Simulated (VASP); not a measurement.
# Al16GeN14 (a cell with a defect) in VASP: settings compared

Aim: see how the results for Al16GeN14 (a cell with a defect) move with the level of theory and the settings. Levels: PBE, LDA. Tasks: single point.

All numbers are computed with VASP 6.6.1; they aren't measurements. Logs are shortened: lines on timing, memory, paths and dates and some standing lists are left out, and cuts for length are marked.

## 1. The cell of the first run

The cell holds a defect, 31 atoms: a = 6.260 Å, b = 6.260 Å, c = 10.035 Å, α = 90.00°, β = 90.00°, γ = 120.00°.

## 2. Single point, PBE

The input, INCAR:

```
ALGO     = Normal         # electronic algorithm
EDIFF    = 1E-6           # SCF threshold, eV
ENCUT    = 520            # plane-wave cutoff, eV
GGA      = PE             # functional
GGA_COMPAT= False        
ISIF     = 2              # what is computed and relaxed
ISMEAR   = -1             # smearing method
LASPH    = True           # aspherical terms in the spheres
LCHARG   = False          # write CHGCAR
LREAL    = Auto         
LWAVE    = False          # write WAVECAR
NBANDS   = 87             # bands
NELM     = 120            # most SCF steps
PREC     = Accurate       # precision mode
SIGMA    = 0.01           # smearing width, eV
```

The input, KPOINTS:

```
k-points
0
Gamma
  1 1 1
```

The input, POSCAR:

```
Al16GeN14
1.0
    6.2595139128      0.0000000578      0.0000000000
   -3.1297570064      5.4208980350      0.0000000000
    0.0000000000      0.0000000000     10.0348065929
Al N Ge
16 14 1
Direct
    0.3059791832      0.1452342201      0.2536679848
    0.1812174111      0.3361345081      0.5004353199
    0.3367045805      0.1726280145      0.7544836354
    0.1566264646      0.3323160553      1.0061670877
    0.3071123735      0.6627145610      0.2604905413
    0.2394958849      0.8701560271      0.5161770692
    0.3370751913      0.6630722629      0.7535555391
    0.1733151234      0.8418877326      1.0094095862
    0.8097329156      0.1604443392      0.2565577729
    0.6843866487      0.3377599155      0.5092270596
    0.8431342988      0.1700050776      0.7512487665
    0.6463267683      0.3104783630      0.9944364661
    0.7808785656      0.6436604006      0.1856528035
    0.6868316414      0.8408252198      0.5093650634
    0.8452652422      0.6707066717      0.7558686139
    0.6481026468      0.8406798213      0.9936968175
    0.3647650355      0.1876628848      0.4408711014
    0.1453376323      0.3263130116      0.1950673836
    0.3169522651      0.1665579930      0.9400777074
    0.1741605707      0.3341564605      0.6907793162
    0.3638506864      0.6746650478      0.4484540158
    0.3175672733      0.6616957015      0.9397855432
    0.1831268844      0.8401713643      0.7012350950
    0.8409989640      0.1683994916      0.4478091321
    0.6248670718      0.2981603028      0.1789976629
    0.8305885563      0.1691649315      0.9376537590
    0.6742208630      0.3351323578      0.7008631311
    0.6274233808      0.8342932683      0.1785607693
    0.8223501007      0.6632965052      0.9583183819
    0.6759754696      0.8323469643      0.7007903276
    0.9043300712      0.6983487773      0.3951702850
```

Potentials or basis: VASP PAW PBE potentials, release 64 (Al, N, Ge_d).

The run is started by

```bash
cat potpaw_PBE.64/Al/POTCAR potpaw_PBE.64/N/POTCAR potpaw_PBE.64/Ge_d/POTCAR > POTCAR
mpirun -np 1 vasp_gam > vasp.out
```

OUTCAR:

```text
EDIFF = 1E-6
   ENCUT = 520
   GGA = PE
   ISIF = 2
   ISMEAR = -1
   LASPH = True
   LREAL = Auto
   NELM = 120
   PREC = Accurate

 ion  position               nearest neighbor table
   1  0.306  0.145  0.254-  25 1.88  17 1.91  18 1.94   8 2.95   2 3.02  31 3.02   5 3.02   6 3.06
                             4 3.08   9 3.11  13 3.12   9 3.16  12 3.19   5 3.24  10 3.28  13 3.29
   2  0.181  0.336  0.500-  17 1.90  21 1.91  20 1.91  24 1.92   5 3.00   1 3.02   3 3.08   7 3.10
                            14 3.10  11 3.11  10 3.12   6 3.12  10 3.15  14 3.16   9 3.17   6 3.18
   3  0.337  0.173  0.754-  19 1.87  20 1.87  23 1.88  27 1.91   6 2.92  12 2.94   7 3.07   2 3.08
                            11 3.08  10 3.10  15 3.11   8 3.12   4 3.13  15 3.15  11 3.18   7 3.19
   4  0.157  0.332  0.006-  19 1.89  26 1.90  18 1.90  22 1.91  11 3.07   1 3.08   7 3.11   5 3.12
                             8 3.12   3 3.13  12 3.13  16 3.13  16 3.13  12 3.14   9 3.14   8 3.14
   5  0.307  0.663  0.260-  21 1.91  28 1.92  18 1.94  31 2.97   2 3.00   6 3.00   1 3.02   8 3.04
                            13 3.12   4 3.12   9 3.13   9 3.13   1 3.24  14 3.24  16 3.25  13 3.32
   6  0.239  0.870  0.516-  21 1.88  23 1.88  17 1.89  31 2.19  10 2.86  14 2.90   7 2.92   3 2.92
                             5 3.00   1 3.06   2 3.12   2 3.18  15 3.22
   7  0.337  0.663  0.754-  23 1.87  22 1.87  20 1.89  30 1.91   6 2.92  16 2.94   3 3.07  11 3.09
                             2 3.10  14 3.10  15 3.10   4 3.11  15 3.16   8 3.17  11 3.17   3 3.19
   8  0.173  0.842  0.009-  22 1.90  19 1.90  29 1.97  13 2.77  12 2.95   1 2.95  16 2.98   5 3.04
                            15 3.10   4 3.12   3 3.12   4 3.14   7 3.17  16 3.29  12 3.32
   9  0.810  0.160  0.257-  25 1.92  18 1.92  24 1.93  28 1.94  10 3.02  14 3.08   1 3.11   5 3.13
                             5 3.13  12 3.13   4 3.14   1 3.16  16 3.16   2 3.17  13 3.20  13 3.23
  10  0.684  0.338  0.509-  17 1.86  24 1.87  27 1.92  31 2.28   6 2.86  11 3.01   9 3.02  15 3.06
                             3 3.10   2 3.12  14 3.12  14 3.14   2 3.15   1 3.28
  11  0.843  0.170  0.751-  26 1.87  27 1.88  20 1.89  30 1.90  10 3.01  14 3.01  16 3.02  12 3.05
                             4 3.07   3 3.08   7 3.09   2 3.11  15 3.13  15 3.13   7 3.17   3 3.18
  12  0.646  0.310  0.994-  25 1.86  26 1.86  19 1.87  29 1.95  13 2.64   3 2.94  16 2.95   8 2.95
                            11 3.05  15 3.09   4 3.13   9 3.13   4 3.14   1 3.19  16 3.31   8 3.32
  13  0.781  0.644  0.186-  28 1.87  25 1.88  31 2.21  29 2.29  16 2.64  12 2.64   8 2.77   5 3.12
                             1 3.12   9 3.20   9 3.23   1 3.29   5 3.32
  14  0.687  0.841  0.509-  21 1.85  24 1.88  30 1.92  31 2.28   6 2.90  11 3.01  15 3.05   9 3.08
                             7 3.10   2 3.10  10 3.12  10 3.14   2 3.16   5 3.24
  15  0.845  0.671  0.756-  30 1.88  27 1.90  23 1.91  29 2.04  14 3.05  10 3.06  12 3.09   7 3.10
                             8 3.10  16 3.11   3 3.11  11 3.13  11 3.13   3 3.15   7 3.16   6 3.22
  16  0.648  0.841  0.994-  28 1.86  26 1.87  22 1.87  29 1.94  13 2.64   7 2.94  12 2.95   8 2.98
                            11 3.02  15 3.11   4 3.13   4 3.13   9 3.16   5 3.25   8 3.29  12 3.31
  17  0.365  0.188  0.441-  10 1.86   6 1.89   2 1.90   1 1.91
  18  0.145  0.326  0.195-   4 1.90   9 1.92   5 1.94   1 1.94
  19  0.317  0.167  0.940-   3 1.87  12 1.87   4 1.89   8 1.90
  20  0.174  0.334  0.691-   3 1.87   7 1.89  11 1.89   2 1.91
  21  0.364  0.675  0.448-  14 1.85   6 1.88   2 1.91   5 1.91
  22  0.318  0.662  0.940-   7 1.87  16 1.87   8 1.90   4 1.91
  23  0.183  0.840  0.701-   7 1.87   3 1.88   6 1.88  15 1.91
  24  0.841  0.168  0.448-  10 1.87  14 1.88   2 1.92   9 1.93
  25  0.625  0.298  0.179-  12 1.86  13 1.88   1 1.88   9 1.92
  26  0.831  0.169  0.938-  12 1.86  16 1.87  11 1.87   4 1.90
  27  0.674  0.335  0.701-  11 1.88  15 1.90   3 1.91  10 1.92
  28  0.627  0.834  0.179-  16 1.86  13 1.87   5 1.92   9 1.94
[... 45 lines left out ...]
   TEBEG  =    0.0;   TEEND  =   0.0 temperature during run
   PSTRESS=    0.0 pullay stress
   NELECT =     132.0000    total number of electrons
   NUPDOWN=      -1.0000    fix difference up-down
   EMIN   =  10.00;   EMAX   =-10.00  energy-range for DOS
   EFERMI =   0.00;   METHOD = LEGACY
   ISMEAR =    -1;   SIGMA  =   0.01  broadening in eV -4-tet -1-fermi 0-gaus
   EFERMI_NEDOS =   21; number of points for ismear=-14 and -15
   IALGO  =     38    algorithm
   IMIX   =      4    mixing-type and parameters
     AMIX     =   0.40;   BMIX     =  1.00
     AMIX_MAG =   1.60;   BMIX_MAG =  1.00
  volume/ion in A,a.u.               =      10.98        74.12
  Fermi-wavevector in a.u.,A,eV,Ry     =   1.193693  2.255752 19.386971  1.424902
  Thomas-Fermi vector in A             =   2.329701
   LORBIT       =      0    0 simple, 1 ext, 2 COOP (PROOUT), +10 PAW based schemes
   GGA     = PE    functional components
   LHFCALC =     F    Hartree Fock is set to
   AEXX    =    0.0000 exact exchange contribution
   IVDW    =     0    specifies the selected vdW correction
   LEPSILON=     F    determine dielectric tensor
   LRPA    =     F    only Hartree local field effects (RPA)
 non-spin polarized calculation
  energy-cutoff  :      520.00
  volume of cell :      340.50
 maximum number of plane-waves:      4582
 NGX is ok and might be reduce to    48

 number of electron     131.9999994 magnetization

 Free energy of the ion-electron system (eV)
  ---------------------------------------------------
  ext. energy  EPLUGINS =         0.00000000
  ---------------------------------------------------
  free energy    TOTEN  =      -204.90430199 eV

  energy without entropy =     -204.90430199  energy(sigma->0) =     -204.90430199

 E-fermi :   9.0778     XC(G=0): -10.8635

 val. band max:        8.8175031989   @ k =   0.0000   0.0000   0.0000
 cond. band min:       9.9676088281   @ k =   0.0000   0.0000   0.0000
 fundamental gap:      1.1501056292
 Fermi energy:         9.0778399281

 k-point     1 :       0.0000    0.0000    0.0000
  band No.  band energies     occupation
      1     -14.3976      2.00000
      2     -14.3686      2.00000
      3     -14.3380      2.00000
      4     -14.2681      2.00000
      5     -14.2666      2.00000
      6      -8.8865      2.00000
[... 70 lines left out ...]
     77      11.8988      0.00000
     78      12.0421      0.00000
 [bands above 78 left out]

------------------------ aborting loop because EDIFF is reached ----------------------------------------

  FORCE on cell =-STRESS in cart. coord.  units (eV):
  Direction    XX          YY          ZZ          XY          YZ          ZX
  --------------------------------------------------------------------------------------
  -------------------------------------------------------------------------------------
  Total       25.0737185     24.3408521      9.8975128      0.3194419      3.4534800      8.6254290
  in kB      117.9800218    114.5316463     46.5710250      1.5030781     16.2497496     40.5854562
  external PRESSURE =      93.0275644 kB  Pullay stress =       0.0000000 kB

 VOLUME and BASIS-vectors are now :
 -----------------------------------------------------------------------------
  energy-cutoff  :      520.00
  volume of cell :      340.50
      direct lattice vectors                 reciprocal lattice vectors
     6.259513913  0.000000058  0.000000000     0.159756813  0.092235641  0.000000000
    -3.129757006  5.420898035  0.000000000    -0.000000002  0.184471279  0.000000000
     0.000000000  0.000000000 10.034806593     0.000000000  0.000000000  0.099653141

 POSITION                                       TOTAL-FORCE (eV/Angst)
 -----------------------------------------------------------------------------------
      1.46073      0.78730      2.54551        -0.506757      0.054044      0.236806
      0.08231      1.82215      5.02177         0.008180      0.277025     -0.187182
      1.56732      0.93580      7.57110         0.188254     -0.008840     -0.322850
     -0.05966      1.80145      0.06189        -0.210849      0.090268     -0.666710
     -0.15176      3.59251      2.61397        -0.101179     -0.313101     -0.038043
     -1.22425      4.71703      5.17974         0.303666      0.203125     -0.329742
[... 23 lines left out ...]
      1.62623      4.51207      7.03230        -0.030038     -0.044994      0.327543
      3.47500      3.78568      3.96546         0.727797      0.255404     -2.067508
 -----------------------------------------------------------------------------------
    total drift:                               -0.003337      0.004591      0.008454

  FREE ENERGIE OF THE ION-ELECTRON SYSTEM (eV)
  ---------------------------------------------------
  free  energy   TOTEN  =      -204.9043019904 eV

  energy  without entropy=     -204.9043019903  energy(sigma->0) =     -204.90430199
```

Wall time 91 s (1 thread of Intel Xeon (Emerald Rapids), shared host); peak memory 0.41 GiB.

Results:

| Item | Value |
| --- | --- |
| Free energy | -204.9043 eV |
| Pressure | 9.3 GPa |
| Largest force | 2.263 eV/Å |
| Band gap on the k mesh | 1.15 eV |

Forces on the atoms (eV/Å):
```
Al  -0.507  0.054  0.237
Al   0.008  0.277 -0.187
Al   0.188 -0.009 -0.323
Al  -0.211  0.090 -0.667
Al  -0.101 -0.313 -0.038
Al   0.304  0.203 -0.330
Al   0.204 -0.003 -0.328
Al  -0.498 -0.429 -0.967
Al   0.237 -0.082 -0.551
Al   0.257 -0.785 -0.252
Al   0.067 -0.111 -0.325
Al  -0.013  0.395 -0.668
Al   0.128  0.107  0.157
Al  -0.715  0.789 -0.161
Al  -0.131 -0.187 -0.234
Al   0.095 -0.064 -0.614
N   -0.181  0.602  2.174
N    0.060  0.041  0.490
N    0.362 -0.114  0.378
N   -0.249  0.050  0.083
N    0.642 -0.605  1.814
N    0.215  0.050  0.376
N   -0.127  0.116  0.230
N   -0.805 -0.648  1.256
N    0.569 -0.328 -0.578
N    0.128 -0.163  0.282
N   -0.282  0.350  0.215
N   -0.299  0.601 -0.244
N   -0.042 -0.096  0.512
N   -0.030 -0.045  0.328
Ge   0.728  0.255 -2.068
```

Stress tensor (GPa, compression positive):
```
11.80  0.15  4.06
 0.15 11.45  1.62
 4.06  1.62  4.66
```

Caveat: the k points lie up to 1.16 Å⁻¹ apart, too coarse for converged energies, forces and pressures.

## 3. Single point, LDA

The input, INCAR:

```
PREC = Accurate
ENCUT = 520
EDIFF = 1E-6
ISMEAR = -1
SIGMA = 0.01
LREAL = Auto
LASPH = True
NELM = 120
ALGO = Normal
ISIF = 2
LWAVE = False
LCHARG = False
NBANDS = 87
GGA_COMPAT = False
```

The input, KPOINTS:

```
Automatic mesh
0
Gamma
  1 1 1
  0.25 0.25 0.25
```

POSCAR is that of step 2.

Potentials or basis: VASP PAW LDA potentials, release 64 (Al, N, Ge_d).

The run is started by

```bash
cat potpaw_LDA.64/Al/POTCAR potpaw_LDA.64/N/POTCAR potpaw_LDA.64/Ge_d/POTCAR > POTCAR
mpirun -np 1 vasp_std > vasp.out
```

It took 7.1 min on 1 thread of Intel Xeon (Emerald Rapids), shared host; peak memory 0.4 GiB.

Results (log left out):

```
Free energy            : -239.3118 eV
Pressure               : 0.7 GPa
Largest force          : 0.415 eV/Å
Band gap on the k mesh : 1.36 eV
```

Forces in eV/Å, atoms in the order of the input:
```
Al  -0.210  0.213  0.153
Al  -0.227  0.083 -0.015
Al   0.120 -0.076  0.051
Al  -0.158  0.117  0.023
Al   0.295 -0.154 -0.045
Al  -0.131 -0.025  0.004
Al   0.100 -0.030  0.029
Al  -0.114 -0.152 -0.206
Al   0.245 -0.078  0.079
Al  -0.039  0.067 -0.077
Al   0.084 -0.093  0.021
Al  -0.055  0.151 -0.035
Al  -0.053  0.002  0.128
Al  -0.065  0.106 -0.029
Al   0.100 -0.074  0.049
Al  -0.105  0.000  0.011
N    0.126 -0.118  0.377
N   -0.002  0.008  0.161
N    0.212 -0.060 -0.013
N   -0.138  0.098 -0.022
N    0.158 -0.035 -0.251
N    0.165 -0.118  0.044
N   -0.110  0.094 -0.063
N    0.201  0.019 -0.200
N    0.116  0.085 -0.330
N    0.134 -0.127  0.041
N   -0.180  0.091 -0.094
N   -0.251 -0.038  0.032
N    0.092  0.023 -0.093
N   -0.232  0.167  0.039
Ge  -0.076 -0.143  0.229
```

Stress tensor (GPa, compression positive):
```
 0.91  0.50  4.02
 0.50 -0.43  1.59
 4.02  1.59  1.59
```

Levels at points of the mesh, in eV from the valence-band top:
| k point | band 63 | band 64 | band 65 | band 66 | band 67 | band 68 | band 69 | band 70 |
| --- | --- | --- | --- | --- | --- | --- | --- | --- |
| (0.25, 0.25, 0.25) | -2.10 | -0.83 | -0.33 | -0.08 | 1.44 | 1.92 | 2.80 | 3.29 |

Caveat: the k points lie up to 0.58 Å⁻¹ apart.

## 4. Single point, PBE, collinear spin

The input, INCAR:

```
SYSTEM = Al16GeN14
ALGO     = Normal         ! electronic algorithm
EDIFF    = 1E-6           ! SCF threshold, eV
ENCUT    = 520            ! plane-wave cutoff, eV
GGA      = PE             ! functional
GGA_COMPAT= .FALSE.      
ISIF     = 2              ! what is computed and relaxed
ISMEAR   = -1             ! smearing method
ISPIN    = 2              ! spin polarisation
LASPH    = .TRUE.         ! aspherical terms in the spheres
LCHARG   = .TRUE.         ! write CHGCAR
LELF     = .TRUE.         ! ELF
LORBIT   = 11             ! projections on sites
LREAL    = Auto         
LVHAR    = .TRUE.       
LWAVE    = .FALSE.        ! write WAVECAR
MAGMOM   = 0 0 0 0 0 0 0 0 0 0.01 0 0 0 0.02 0 0 0 0 0 0 0.12 0 0 0.15 0.01 0 0 0.02 0 0 0.19 ! initial moments
NBANDS   = 91             ! bands
NELECT   = 131.0        
NELM     = 200            ! most SCF steps
NUPDOWN  = 1.0            ! fixed moment
PREC     = Accurate       ! precision mode
SIGMA    = 0.01           ! smearing width, eV
```

The input, KPOINTS:

```
k-points
0
G
  1 1 1
  0 0 0
```

The input, POSCAR:

```
Al16GeN14
1.0
    6.2595139128      0.0000000578      0.0000000000
   -3.1297570064      5.4208980350      0.0000000000
    0.0000000000      0.0000000000     10.0348065929
Al N Ge
16 14 1
Direct
    0.3263595596      0.1629614024      0.2531178367
    0.1690579447      0.3369752638      0.5006604533
    0.3319862332      0.1721097081      0.7560775063
    0.1604819328      0.3308151645      1.0059006216
    0.3295795591      0.6655889841      0.2534291661
    0.2178631564      0.8727646712      0.5181249873
    0.3326691048      0.6616720225      0.7555919822
    0.1799165341      0.8394905784      1.0022867418
    0.8185220159      0.1595833325      0.2542732587
    0.6617447806      0.3246177683      0.5124483463
    0.8408263797      0.1694925022      0.7527485367
    0.6504209716      0.3074902604      0.9925408798
    0.8161865364      0.6458858477      0.1785208723
    0.6625096178      0.8440260487      0.5156691024
    0.8398709564      0.6681285166      0.7552499776
    0.6577412953      0.8386901236      0.9947670481
    0.3475772776      0.1844140025      0.4403479317
    0.1551062540      0.3279325417      0.1950093962
    0.3204813948      0.1653514988      0.9417843577
    0.1704642777      0.3343786179      0.6903219470
    0.3394904946      0.6768479706      0.4439543416
    0.3267208394      0.6609932028      0.9419455780
    0.1777941711      0.8386524712      0.7029110923
    0.8300342142      0.1681013508      0.4456366120
    0.6388627217      0.2991146753      0.1773938637
    0.8352119250      0.1667347667      0.9383595396
    0.6685160799      0.3317210266      0.7016001311
    0.6534733435      0.8324974811      0.1819404316
    0.8290980153      0.6607641500      0.9580702457
    0.6695916407      0.8312126586      0.7020067303
    0.8725987429      0.6889769689      0.4002018679
```

Potentials or basis: VASP PAW PBE potentials, release 64 (Al, N, Ge_d).

The run is started by

```bash
cat potpaw_PBE.64/Al/POTCAR potpaw_PBE.64/N/POTCAR potpaw_PBE.64/Ge_d/POTCAR > POTCAR
mpirun -np 1 vasp_gam > vasp.out
```

Run time: 4.5 min. Hardware: 1 thread of Intel Xeon 8481C, shared host; peak memory 0.56 GiB.

The run converged. Its results:

| Item | Value |
| --- | --- |
| Free energy | -213.6983 eV |
| Largest force | 2.031 eV/Å |
| Net moment | 1.00 μB per cell |
| Site moments | Al -0.00, +0.00, +0.02, +0.04 (each value once); N +0.00, -0.00, +0.10, +0.13, +0.01, +0.02 (each value once); Ge +0.33 μB |
| Valence electrons inside the program's atomic spheres | Al 0.76, 0.80, 0.78, 0.75, 0.85, 0.79, 0.77, 0.83, 0.81, 0.82, 0.74 (each value once); N 3.90, 3.83, 3.88, 3.85, 3.89, 3.86, 3.91, 3.87, 3.82 (each value once); Ge 12.89 |

Forces on the atoms (eV/Å):
```
Al  -0.450  0.141  0.075
Al   0.044  0.295 -0.229
Al   0.248 -0.086 -0.320
Al  -0.187  0.062 -0.696
Al   0.300 -0.357 -0.055
Al   0.050 -0.082 -0.453
Al   0.150  0.064 -0.353
Al  -0.445 -0.252 -0.913
Al   0.242 -0.216 -0.714
Al  -0.138 -0.386 -0.137
Al   0.015 -0.098 -0.267
Al   0.018  0.339 -0.706
Al  -0.355  0.220  0.352
Al  -0.753  0.223 -0.187
Al  -0.008 -0.170 -0.296
Al   0.042  0.012 -0.516
N    0.080  0.424  1.984
N   -0.249  0.091  0.688
N    0.301 -0.127  0.347
N   -0.195  0.111  0.099
N    0.633 -0.402  1.153
N    0.142  0.053  0.455
N   -0.160  0.167  0.473
N   -0.025 -0.337  0.715
N    0.771 -0.442 -0.302
N    0.130 -0.146  0.225
N   -0.289  0.244  0.332
N   -0.306  0.662 -0.353
N    0.069 -0.067  0.532
N   -0.099 -0.022  0.381
Ge   0.425  0.080 -1.312
```

Caveat: the k points lie up to 1.16 Å⁻¹ apart, too coarse for converged energies, forces and pressures; the cell carries a net charge on a neutralising background, which shifts energy and pressure; the cell is charged against a uniform background, so pressure and absolute levels hang on convention; the total moment is fixed, so each spin has its own Fermi level and the state may be an excited one.
